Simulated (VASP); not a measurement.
# GeSb2Te4 (I-4m2) in VASP: notebook

The runs below take GeSb2Te4 through single point, with PBE+D3(BJ), PBE.

Program: VASP 6.6.1. These are calculated values, not measurements. Logs are shortened: lines on timing, memory, paths and dates and some standing lists are left out, and cuts for length are marked.

## (1) The cell of the first run

The structure is tetragonal, space group I-4m2 (No. 119). The conventional cell has a = 6.025 Å, b = 6.025 Å, c = 11.870 Å, α = 90.00°, β = 90.00°, γ = 90.00°. Within 3.8 Å of Ge (site symmetry -4m2) lie 6 Te at 2.91 to 3.01 Å. Within 4.0 Å of Sb (site symmetry -4m2) lie 6 Te at 3.01 to 3.02 Å. Within 4.0 Å of Sb (site symmetry -4m2) lie 6 Te at 3.01 to 3.07 Å. Te (site symmetry 2mm) has 2 Ge at 3.01 Å and 3 Sb at 3.01 to 3.07 Å and 12 Te at 4.12 to 4.35 Å within 4.4 Å. Te (site symmetry 2mm) has 1 Ge at 2.91 Å and 3 Sb at 3.01 to 3.02 Å within 3.8 Å.

## (2) Single point, PBE+D3(BJ)

The input, INCAR:

```
SYSTEM = GeSb2Te4
  PREC = Accurate
  ENCUT = 500
  EDIFF = 1E-6
  ISMEAR = 0
  SIGMA = 0.1
  LREAL = .False.
  LASPH = .True.
  NELM = 120
  ALGO = Normal
  ISIF = 2
  LWAVE = .False.
  LCHARG = .False.
  GGA = PE
  IVDW = 12
  NBANDS = 33
  GGA_COMPAT = .False.
```

The input, KPOINTS:

```
regular mesh
0
Gamma
  8 8 8
  0 0 0
```

The input, POSCAR:

```
GeSb2Te4
1.0
   -3.0125182112      3.0125182112      5.9350293655
    3.0125182112     -3.0125182112      5.9350293655
    3.0125182112      3.0125182112     -5.9350293655
Ge Sb Te
1 2 4
Direct
    0.0000000000      0.0000000000      0.0000000000
    0.5000000000      0.5000000000      0.0000000000
    0.2500000000      0.7500000000      0.5000000000
    0.5090440597      0.0090440597      0.5000000000
    0.2452218530      0.2452218530      0.0000000000
    0.9909559403      0.4909559403      0.5000000000
    0.7547781470      0.7547781470      0.0000000000
```

Potentials or basis: VASP PAW PBE potentials, release 64 (Ge_d, Sb, Te).

The run is started by

```sh
$ cat potpaw_PBE.64/Ge_d/POTCAR potpaw_PBE.64/Sb/POTCAR potpaw_PBE.64/Te/POTCAR > POTCAR
$ mpirun -np 1 vasp_std > vasp.out
```

OUTCAR:

```text
SYSTEM = GeSb2Te4
   PREC = Accurate
   ENCUT = 500
   EDIFF = 1E-6
   ISMEAR = 0
   LREAL = .False.
   LASPH = .True.
   NELM = 120
   ISIF = 2
   GGA = PE
   IVDW = 12
 IVDW          = 12

 ion  position               nearest neighbor table
   1  0.000  0.000  0.000-   5 2.91   7 2.91   6 3.01   4 3.01   4 3.01   6 3.01
   2  0.500  0.500  0.000-   4 3.01   6 3.01   4 3.01   6 3.01   5 3.02   7 3.02
   3  0.250  0.750  0.500-   7 3.01   5 3.01   7 3.01   5 3.01   4 3.07   6 3.07
   4  0.509  0.009  0.500-   1 3.01   2 3.01   2 3.01   1 3.01   3 3.07
   5  0.245  0.245  0.000-   1 2.91   3 3.01   3 3.01   2 3.02
   6  0.991  0.491  0.500-   2 3.01   1 3.01   1 3.01   2 3.01   3 3.07
   7  0.755  0.755  0.000-   1 2.91   3 3.01   3 3.01   2 3.02

  LATTYP: Found a body centered tetragonal cell.
 ALAT       =     6.0250364224
 C/A-ratio  =     1.9701223194

  Lattice vectors:

 A1 = (  -3.0125182112,   3.0125182112,   5.9350293655)
 A2 = (   3.0125182112,  -3.0125182112,   5.9350293655)
 A3 = (   3.0125182112,   3.0125182112,  -5.9350293655)

Analysis of symmetry for initial positions (statically):
=====================================================================
 Subroutine PRICEL returns:
 Original cell was already a primitive cell.

 Routine SETGRP: Setting up the symmetry group for a
 body centered tetragonal supercell.

 Subroutine GETGRP returns: Found  8 space group operations
 (whereof  8 operations were pure point group operations)
 out of a pool of 16 trial point group operations.

The static configuration has the point symmetry D_2d.

Analysis of symmetry for dynamics (positions and initial velocities):
=====================================================================
 Subroutine PRICEL returns:
 Original cell was already a primitive cell.

 Routine SETGRP: Setting up the symmetry group for a
 body centered tetragonal supercell.

 Subroutine GETGRP returns: Found  8 space group operations
 (whereof  8 operations were pure point group operations)
 out of a pool of 16 trial point group operations.

The dynamic configuration has the point symmetry D_2d.

 Subroutine INISYM returns: Found  8 space group operations
 (whereof  8 operations are pure point group operations),
 and found     1 'primitive' translations

----------------------------------------------------------------------------------------

                                     Primitive cell

  volume of cell :     215.4479

  direct lattice vectors                    reciprocal lattice vectors
    -3.012518211  3.012518211  5.935029366     0.000000000  0.165974100  0.084245581
     3.012518211 -3.012518211  5.935029366     0.165974100  0.000000000  0.084245581
     3.012518211  3.012518211 -5.935029366     0.165974100  0.165974100  0.000000000

  length of vectors
     7.305826819  7.305826819  7.305826819     0.186130922  0.186130922  0.234722824

  position of ions in fractional coordinates (direct lattice)
     0.000000000  0.000000000  0.000000000
     0.500000000  0.500000000  0.000000000
     0.250000000  0.750000000  0.500000000
     0.509044060  0.009044060  0.500000000
     0.245221853  0.245221853  0.000000000
     0.990955940  0.490955940  0.500000000
     0.754778147  0.754778147  0.000000000

  ion indices of the primitive-cell ions
   primitive index   ion index
                 1           1
                 2           2
                 3           3
                 4           4
                 5           5
                 6           6
                 7           7

----------------------------------------------------------------------------------------

 KPOINTS: regular mesh

Automatic generation of k-mesh.
 Grid dimensions read from file:
 generate k-points for:    8    8    8

 Generating k-lattice:

  Cartesian coordinates                     Fractional coordinates (reciprocal lattice)
     0.000000000  0.020746763  0.010530698     0.125000000  0.000000000  0.000000000
     0.020746763  0.000000000  0.010530698     0.000000000  0.125000000  0.000000000
     0.020746763  0.020746763  0.000000000     0.000000000  0.000000000  0.125000000

  Length of vectors
     0.023266365  0.023266365  0.029340353

  Shift w.r.t. Gamma in fractional coordinates (k-lattice)
     0.000000000  0.000000000  0.000000000

 Subroutine IBZKPT returns following result:
 ===========================================

 Found     59 irreducible k-points:

 Following reciprocal coordinates:
            Coordinates               Weight
  0.000000  0.000000  0.000000      1.000000
  0.125000  0.000000  0.000000      8.000000
  0.250000  0.000000  0.000000      8.000000
  0.375000  0.000000  0.000000      8.000000
  0.500000  0.000000  0.000000      4.000000
  0.125000  0.125000  0.000000      8.000000
[... 16 lines left out ...]
  0.250000  0.125000  0.125000     16.000000
  0.375000  0.125000  0.125000      8.000000
 [... further k-points ...]
   k-points           NKPTS =     59   k-points in BZ     NKDIM =     59   number of bands    NBANDS=     33
   number of dos      NEDOS =    301   number of ions     NIONS =      7
   total plane-waves  NPLWV = 157464
   dimension x,y,z NGX =    54 NGY =   54 NGZ =   54
   dimension x,y,z NGXF=   108 NGYF=  108 NGZF=  108
   ions per type =               1   2   4
   NGX,Y,Z   is equivalent  to a cutoff of  12.29, 12.29, 12.29 a.u.
   NGXF,Y,Z  is equivalent  to a cutoff of  24.58, 24.58, 24.58 a.u.
 SYSTEM =  GeSb2Te4
   PREC   = accura    normal or accurate (medium, high low for compatibility)
   ISTART =      0    job   : 0-new  1-cont  2-samecut
   ICHARG =      2    charge: 1-file 2-atom 10-const
   ISPIN  =      1    spin polarized calculation?
   LNONCOLLINEAR =      F non collinear calculations
   LSORBIT =      F    spin-orbit coupling
   LASPH  =      T    aspherical Exc in radial PAW
   ENCUT  =  500.0 eV  36.75 Ry    6.06 a.u.  13.32 13.32 13.32*2*pi/ulx,y,z
   NELM   =    120;   NELMIN=  2; NELMDL= -5     # of ELM steps
   EDIFF  = 0.1E-05   stopping-criterion for ELM
   LREAL  =      F    real-space projection
   EDIFFG = 0.1E-04   stopping-criterion for IOM
   NSW    =      0    number of steps for IOM
   IBRION =     -1    ionic relax: 0-MD 1-quasi-New 2-CG
   NFREE  =      0    steps in history (QN), initial steepest desc. (CG)
   ISIF   =      2    stress and relaxation
   ISYM   =      2    0-nonsym 1-usesym 2-fastsym
   POTIM  = 0.5000    time-step for ionic-motion
   TEBEG  =    0.0;   TEEND  =   0.0 temperature during run
   PSTRESS=    0.0 pullay stress
   NELECT =      48.0000    total number of electrons
   NUPDOWN=      -1.0000    fix difference up-down
   EMIN   =  10.00;   EMAX   =-10.00  energy-range for DOS
   EFERMI =   0.00;   METHOD = LEGACY
   ISMEAR =     0;   SIGMA  =   0.10  broadening in eV -4-tet -1-fermi 0-gaus
   EFERMI_NEDOS =   21; number of points for ismear=-14 and -15
   IALGO  =     38    algorithm
   IMIX   =      4    mixing-type and parameters
     AMIX     =   0.40;   BMIX     =  1.00
     AMIX_MAG =   1.60;   BMIX_MAG =  1.00
  volume/ion in A,a.u.               =      30.78       207.70
  Fermi-wavevector in a.u.,A,eV,Ry     =   0.992448  1.875455 13.401104  0.984953
  Thomas-Fermi vector in A             =   2.124261
   LORBIT       =      0    0 simple, 1 ext, 2 COOP (PROOUT), +10 PAW based schemes
   GGA     = PE    functional components
   LHFCALC =     F    Hartree Fock is set to
   AEXX    =    0.0000 exact exchange contribution
   IVDW    =    12    specifies the selected vdW correction
   LEPSILON=     F    determine dielectric tensor
   LRPA    =     F    only Hartree local field effects (RPA)
 non-spin polarized calculation
 Gauss-broadening in eV      SIGMA  =   0.10
  energy-cutoff  :      500.00
  volume of cell :      215.45
 maximum number of plane-waves:      5500
 NGX is ok and might be reduce to    54

 number of electron      47.9999998 magnetization

 Free energy of the ion-electron system (eV)
  ---------------------------------------------------
  ext. energy  EPLUGINS =         0.00000000
  ---------------------------------------------------
  free energy    TOTEN  =       -25.35812157 eV

  energy without entropy =      -25.35067933  energy(sigma->0) =      -25.35440045

 E-fermi :   6.0211     XC(G=0):  -9.3604

 val. band max:        6.0194981819   @ k =   0.5000   0.5000   0.0000
 cond. band min:       6.0323839337   @ k =   0.3750   0.1250   0.1250
 fundamental gap:      0.0128857518
 Fermi energy:         6.0210800416

 k-point     1 :       0.0000    0.0000    0.0000
  band No.  band energies     occupation
      1     -18.7790      2.00000
      2     -18.7731      2.00000
      3     -18.7661      2.00000
      4     -18.7595      2.00000
      5     -18.7595      2.00000
      6      -7.0544      2.00000
[... 25 lines left out ...]
     32      11.3499      0.00000
     33      11.5619      0.00000

 k-point     2 :       0.1250    0.0000    0.0000
  band No.  band energies     occupation
      1     -18.7790      2.00000
      2     -18.7731      2.00000
      3     -18.7661      2.00000
      4     -18.7595      2.00000
      5     -18.7595      2.00000
      6      -6.9888      2.00000
[... 25 lines left out ...]
     32      11.1308      0.00000
     33      11.4332      0.00000
[... 754 lines left out ...]
     32       9.6483      0.00000
     33      10.2013      0.00000

 k-point    24 :       0.3750    0.1250    0.1250
  band No.  band energies     occupation
      1     -18.7789      2.00000
      2     -18.7731      2.00000
      3     -18.7661      2.00000
      4     -18.7596      2.00000
      5     -18.7595      2.00000
      6      -6.0215      2.00000
[... 25 lines left out ...]
     32       9.5974      0.00000
     33       9.7926      0.00000

 [... further k-points ...]

------------------------ aborting loop because EDIFF is reached ----------------------------------------

 Edisp (eV)   -2.99073

 E8    (eV) :    -1.3742

  FORCE on cell =-STRESS in cart. coord.  units (eV):
  Direction    XX          YY          ZZ          XY          YZ          ZX
  --------------------------------------------------------------------------------------
  -------------------------------------------------------------------------------------
  Total       0.00556     0.00556     0.00967     0.00000     0.00000     0.00000
  in kB       0.04138     0.04138     0.07193     0.00000     0.00000     0.00000
  external pressure =        0.05 kB  Pullay stress =        0.00 kB

 VOLUME and BASIS-vectors are now :
 -----------------------------------------------------------------------------
  energy-cutoff  :      500.00
  volume of cell :      215.45
      direct lattice vectors                 reciprocal lattice vectors
    -3.012518211  3.012518211  5.935029366     0.000000000  0.165974100  0.084245581
     3.012518211 -3.012518211  5.935029366     0.165974100  0.000000000  0.084245581
     3.012518211  3.012518211 -5.935029366     0.165974100  0.165974100  0.000000000

 POSITION                                       TOTAL-FORCE (eV/Angst)
 -----------------------------------------------------------------------------------
      0.00000      0.00000      0.00000        -0.000000      0.000000     -0.000000
      0.00000      0.00000      5.93503        -0.000000      0.000000     -0.000000
      3.01252     -0.00000      2.96751        -0.000000      0.000000     -0.000000
      0.00000      3.01252      0.10735        -0.000000      0.000000      0.003485
      0.00000      0.00000      2.91080         0.000000     -0.000000      0.002735
      0.00000      3.01252      5.82768        -0.000000      0.000000     -0.003485
      0.00000      0.00000      8.95926         0.000000     -0.000000     -0.002735
 -----------------------------------------------------------------------------------
    total drift:                                0.000000     -0.000000     -0.000000

  FREE ENERGIE OF THE ION-ELECTRON SYSTEM (eV)
  ---------------------------------------------------
  free  energy   TOTEN  =       -28.3488473296 eV

  energy  without entropy=      -28.3414050905  energy(sigma->0) =      -28.34512621
```

Run time: 10 min. Hardware: 1 thread of Oxide Virtual Turin-like, shared host; peak memory 0.59 GiB.

Results:

| Quantity | Value |
| --- | --- |
| Free energy | -28.3488 eV |
| Pressure | 0.0 GPa |
| Largest force | 0.003 eV/Å |
| Band gap on the k mesh | zero (bands 24 and 25 overlap by 0.16 eV) |
| Dispersion energy per atom | -0.427 eV |

Forces in eV/Å, atoms in the order of the input:
```
Ge   0.000  0.000  0.000
Sb   0.000  0.000  0.000
Sb   0.000  0.000  0.000
Te   0.000  0.000  0.003
Te   0.000  0.000  0.003
Te   0.000  0.000 -0.003
Te   0.000  0.000 -0.003
```

Caveat: spin-orbit coupling is left out, which moves the levels of the heavy elements.

## (3) Single point, PBE

This run uses another cell than the first one, of 32.42 Å³/atom.

The input, INCAR:

```
PREC = Accurate
ENCUT = 500
EDIFF = 1E-6
ISMEAR = 0
SIGMA = 0.1
LREAL = False
LASPH = True
NELM = 120
ALGO = Normal
ISIF = 2
LWAVE = False
LCHARG = False
GGA = PE
NBANDS = 33
GGA_COMPAT = False
```

The input, KPOINTS:

```
regular mesh
0
Gamma
  8 8 8
```

The input, POSCAR:

```
GeSb2Te4
1.0
   -3.0583953154      3.0583953154      6.0646939453
    3.0583953154     -3.0583953154      6.0646939453
    3.0583953154      3.0583953154     -6.0646939453
Ge Sb Te
1 2 4
Direct
    0.0000000000      0.0000000000      0.0000000000
    0.5000000000      0.5000000000      0.0000000000
    0.2500000000      0.7500000000      0.5000000000
    0.5036690561      0.0036690561      0.5000000000
    0.2460852858      0.2460852858      0.0000000000
    0.9963309439      0.4963309439      0.5000000000
    0.7539147142      0.7539147142      0.0000000000
```

Potentials or basis: VASP PAW PBE potentials, release 64 (Ge_d, Sb, Te).

The run is started by

```sh
$ cat potpaw_PBE.64/Ge_d/POTCAR potpaw_PBE.64/Sb/POTCAR potpaw_PBE.64/Te/POTCAR > POTCAR
$ mpirun -np 1 vasp_std > vasp.out
```

Run time: 10 min. Hardware: 1 thread of Oxide Virtual Turin-like, shared host; peak memory 0.64 GiB.

The run converged. Its results:

| Property | Result |
| --- | --- |
| Free energy | -25.4369 eV |
| Pressure | 0.0 GPa |
| Largest force | 0.009 eV/Å |
| Band gap on the k mesh | zero (bands 24 and 25 overlap by 0.15 eV) |

Forces on the atoms (eV/Å):
```
Ge   0.000  0.000  0.000
Sb   0.000  0.000  0.000
Sb   0.000  0.000  0.000
Te   0.000  0.000 -0.009
Te   0.000  0.000  0.006
Te   0.000  0.000  0.009
Te   0.000  0.000 -0.006
```

Levels at points of the mesh, in eV from the Fermi level:
| k point | band 21 | band 22 | band 23 | band 24 | band 25 | band 26 | band 27 | band 28 |
| --- | --- | --- | --- | --- | --- | --- | --- | --- |
| (0.00, 0.00, 0.00) | -0.86 | -0.41 | -0.41 | -0.18 | 0.62 | 2.14 | 2.94 | 3.63 |
| (0.50, 0.00, 0.00) | -1.02 | -0.80 | -0.69 | -0.43 | 0.19 | 1.00 | 1.45 | 1.94 |
| (0.50, 0.50, 0.00) | -0.73 | -0.65 | -0.48 | -0.01 | 0.01 | 0.09 | 0.10 | 0.27 |
| (0.50, 0.50, 0.50) | -2.17 | -0.82 | -0.63 | -0.63 | 1.58 | 3.01 | 3.01 | 3.26 |

Caveat: spin-orbit coupling is left out, which moves the levels of the heavy elements.

## (4) Single point, PBE+D3(BJ)

This run uses another cell than the first one, of 30.93 Å³/atom.

The input, INCAR:

```
SYSTEM = GeSb2Te4
PREC = Accurate
ENCUT = 500
EDIFF = 1E-6
ISMEAR = 0
SIGMA = 0.1
LREAL = .FALSE.
LASPH = .TRUE.
NELM = 120
ALGO = Normal
ISIF = 2
LWAVE = .FALSE.
LCHARG = .FALSE.
GGA = PE
IVDW = 12
NBANDS = 33
GGA_COMPAT = .FALSE.
```

The input, KPOINTS:

```
Automatic mesh
0
G
  8 8 8
  0 0 0
```

The input, POSCAR:

```
GeSb2Te4
1.0
   -3.0168449650      3.0168449650      5.9465634669
    3.0168449650     -3.0168449650      5.9465634669
    3.0168449650      3.0168449650     -5.9465634669
Ge Sb Te
1 2 4
Direct
    0.0000000000      0.0000000000      0.0000000000
    0.5000000000      0.5000000000      0.0000000000
    0.2500000000      0.7500000000      0.5000000000
    0.5085930822      0.0085930822      0.5000000000
    0.2453261389      0.2453261389      0.0000000000
    0.9914069178      0.4914069178      0.5000000000
    0.7546738611      0.7546738611      0.0000000000
```

The run is started by

```sh
$ cat potpaw_PBE.64/Ge_d/POTCAR potpaw_PBE.64/Sb/POTCAR potpaw_PBE.64/Te/POTCAR > POTCAR
$ mpirun -np 1 vasp_std > vasp.out
```

Wall time 11 min (1 thread of Oxide Virtual Turin-like, shared host); peak memory 0.59 GiB.

It converged, with:

* Free energy: -28.3483 eV
* Pressure: -0.2 GPa
* Band gap on the k mesh: zero (bands 24 and 25 overlap by 0.15 eV)
* Dispersion energy per atom: -0.425 eV

Forces in eV/Å, atoms in the order of the input:
```
Ge   0.000  0.000  0.000
Sb   0.000  0.000  0.000
Sb   0.000  0.000  0.000
Te   0.000  0.000  0.002
Te   0.000  0.000  0.003
Te   0.000  0.000 -0.002
Te   0.000  0.000 -0.003
```

Levels at points of the mesh, in eV from the Fermi level:
| k point | band 22 | band 23 | band 24 | band 25 | band 26 | band 27 |
| --- | --- | --- | --- | --- | --- | --- |
| (0.00, 0.00, 0.00) | -0.46 | -0.46 | -0.12 | 0.67 | 2.13 | 2.76 |
| (0.50, 0.00, 0.00) | -0.82 | -0.71 | -0.44 | 0.20 | 1.03 | 1.47 |
| (0.50, 0.50, 0.00) | -0.68 | -0.56 | -0.06 | 0.00 | 0.06 | 0.23 |
| (0.50, 0.50, 0.50) | -0.93 | -0.74 | -0.74 | 1.54 | 2.81 | 2.81 |

Caveat: three body term missing; spin-orbit coupling is left out, which moves the levels of the heavy elements.

## (5) Overview

| level | cell | gap on the mesh (eV) | pressure (GPa) |
| --- | --- | --- | --- |
| PBE+D3(BJ) | a = 7.306 Å, angles 131.3, 131.3, 71.3°, 7 atoms, atomic positions A | none | 0.0 |
| PBE | a = 7.449 Å, angles 131.5, 131.5, 71.0°, 7 atoms, atomic positions B | none | 0.0 |
| PBE+D3(BJ) | a = 7.319 Å, angles 131.3, 131.3, 71.3°, 7 atoms, atomic positions C | none | -0.2 |

Alike in all rows: task single point; potentials or basis VASP PAW PBE potentials, release 64 (Ge_d, Sb, Te); no spin polarisation; k mesh 8 × 8 × 8; cutoff (eV) 500; smearing gaussian 0.1 eV.

Caveats: spin-orbit coupling is left out, which moves the levels of the heavy elements; three body term missing (at least some runs).

Total energies depend on the potentials used, so only differences within one code and one set of settings carry meaning.
